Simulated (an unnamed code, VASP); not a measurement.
**Al: VASP beside the unnamed code**

```
Al
1.0
     4.02600    0.00000    0.00000
     0.00000    4.02600    0.00000
     0.00000    0.00000    4.02600
Al
3
Direct
  0.50000 0.50000 0.00000
  0.50000 0.00000 0.50000
  0.00000 0.50000 0.50000
```

Alike in both runs: task single point; functional PBE; k mesh 4 × 4 × 4; occupations gaussian, width 0.1 eV; no spin polarisation.

```csv
,VASP,unnamed code
version,VASP 6.6.1,unnamed code
potentials or method,"VASP PAW PBE potentials, release 64 (Al), cutoff 500 eV","scalar-relativistic, plane waves, PAW"
valence electrons in the cell,9,9
```

```csv
,VASP,unnamed code,unnamed code less VASP
gap on the k mesh at the Fermi level (eV),none,none,-
pressure (GPa),-4.8,-4.8,+0.03
```

A gap of «none» marks a metal or a gap that the smearing closes.

The k mesh is coarse, so the values compare programs but aren't converged.

How long it took:

|  | VASP | unnamed code |
| --- | --- | --- |
| wall time | not given | 0.29 s |
| run on | 1 core | 2 threads |
| processor | Intel Xeon Platinum 8488C (Sapphire Rapids) | Intel Xeon Platinum 8488C (Sapphire Rapids) |
| launch command | `mpirun -np 1 vasp_std > vasp.out` | `dft run input.yaml --threads 2 --pin off --max-ram 5120MiB --backend cpu --events-out ev --progress --plain --runs-dir out` |

Each run was timed once on a shared host, so it is rough. A time includes anything else that the run computed. The unnamed code was a development build. These times show the scale of the cost.
